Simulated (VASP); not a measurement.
Write the native input for VASP 6.6.1 that does the following.

| Item | Value |
| --- | --- |
| Task | single point |
| Functional | PBEsol |
| Potentials or basis | VASP PAW PBE potentials, release 64 (Mg, S) |
| Cutoff | 520 eV |
| k mesh | 1 × 1 × 1, shifted |
| Occupations | fermi-dirac, width 0.05 eV |
| Spin | no spin polarisation |
| Dipole correction | no |
| Further INCAR settings | LREAL = Auto; ALGO = Normal; EDIFF = 1e-06; NBANDS = 169; ISYM = 0 |

The structure of Mg32S33 (a cell with a defect) lies in POSCAR:

```
Mg32S33
1.0
   11.3030650000      0.0000000000      0.0000000000
    0.0000000000     11.3030650000      0.0000000000
    0.0000000000      0.0000000000     11.3030650000
Mg S
32 33
Direct
    0.9971800000      0.9992830000      0.0018650000
    0.0007610000      0.9957880000      0.5011900000
    0.9989370000      0.5029690000      0.9989600000
    0.9956250000      0.4993590000      0.4989720000
    0.4934190000      0.9974300000      0.9987060000
    0.4972790000      0.0009420000      0.4989970000
    0.4949120000      0.5014710000      0.9985330000
    0.4751090000      0.5218590000      0.5275450000
    0.2435480000      0.2473140000      0.9987090000
    0.2470510000      0.2511660000      0.4989870000
    0.2454000000      0.7510700000      0.0018680000
    0.2418880000      0.7546650000      0.5011780000
    0.7475800000      0.2487940000      0.9985520000
    0.7679650000      0.2289980000      0.5275130000
    0.7490690000      0.7528280000      0.9989590000
    0.7454690000      0.7495290000      0.4989620000
    0.2478740000      0.0017650000      0.2505000000
    0.2455100000      0.9994010000      0.7493110000
    0.2484090000      0.4979250000      0.2491450000
    0.2418380000      0.5016490000      0.7540460000
    0.7440310000      0.0022900000      0.2491280000
    0.7477530000      0.9957400000      0.7540520000
    0.7459590000      0.4998500000      0.2438310000
    0.7473860000      0.5012810000      0.7555620000
    0.9942700000      0.2523460000      0.2491940000
    0.0008550000      0.2487890000      0.7541590000
    0.9946450000      0.7485330000      0.2504670000
    0.9971100000      0.7510020000      0.7493800000
    0.4962950000      0.2501810000      0.2435030000
    0.4953150000      0.2492060000      0.7553520000
    0.4984490000      0.7481620000      0.2492050000
    0.4949010000      0.7547490000      0.7541520000
    0.1205120000      0.1250470000      0.1266940000
    0.1221320000      0.1252810000      0.6243410000
    0.1222040000      0.6254300000      0.1267390000
    0.1205870000      0.6252910000      0.6243180000
    0.6197160000      0.1216520000      0.1175300000
    0.6192770000      0.1200480000      0.6335310000
    0.6227480000      0.6285690000      0.1178820000
    0.6237360000      0.6307090000      0.6338100000
    0.3677710000      0.3736080000      0.1175550000
    0.3661490000      0.3731670000      0.6335230000
    0.3711430000      0.8744100000      0.1266990000
    0.3713810000      0.8760230000      0.6243370000
    0.8746770000      0.3766420000      0.1178700000
    0.8768100000      0.3776140000      0.6338150000
    0.8715390000      0.8760950000      0.1267310000
    0.8713990000      0.8744820000      0.6243210000
    0.3739270000      0.1278150000      0.3747370000
    0.3687460000      0.1226470000      0.8751200000
    0.3644660000      0.6321200000      0.3752510000
    0.3692840000      0.6273370000      0.8745630000
    0.8782260000      0.1183540000      0.3752370000
    0.8734520000      0.1231740000      0.8745680000
    0.8686550000      0.6225470000      0.3746130000
    0.8740190000      0.6279100000      0.8753130000
    0.1213310000      0.3752510000      0.3747690000
    0.1213470000      0.3753200000      0.8770200000
    0.1212910000      0.8752060000      0.3723020000
    0.1213800000      0.8752660000      0.8752050000
    0.6877650000      0.3082460000      0.3499070000
    0.6213650000      0.3752560000      0.8760530000
    0.6213520000      0.8752370000      0.3747650000
    0.6214280000      0.8752270000      0.8770150000
    0.5543640000      0.4416550000      0.3499280000
```

One way to write it, as run:

INCAR

```
SYSTEM = Mg32S33
  PREC = Accurate
  ENCUT = 520
  EDIFF = 1E-6
  ISMEAR = -1
  SIGMA = 0.05
  LREAL = Auto
  LASPH = .True.
  NELM = 100
  ALGO = Normal
  ISIF = 2
  LWAVE = .False.
  LCHARG = .False.
  GGA = PS
  NBANDS = 169
  ISYM = 0
```

KPOINTS

```
Automatic mesh
0
Gamma
  1 1 1
  0.25 0.25 0.25
```

Potentials or basis: VASP PAW PBE potentials, release 64 (Mg, S).

The run is started by

```console
$ cat potpaw_PBE.64/Mg/POTCAR potpaw_PBE.64/S/POTCAR > POTCAR
$ mpirun -np 1 vasp_std > vasp.out
```

It gave:

```yaml
Pressure: 0.7 GPa
Largest_force: 0.152 eV/Å
Band_gap_on_the_k_mesh: 3.22 eV
```

Caveat: the PAW data sets were made with another functional, which shifts forces and pressure a little.

Run time: 29 min on 1 thread of Intel(R) Xeon(R) Platinum 8488C (Sapphire Rapids) (shared host), peak memory 1.4 GiB.
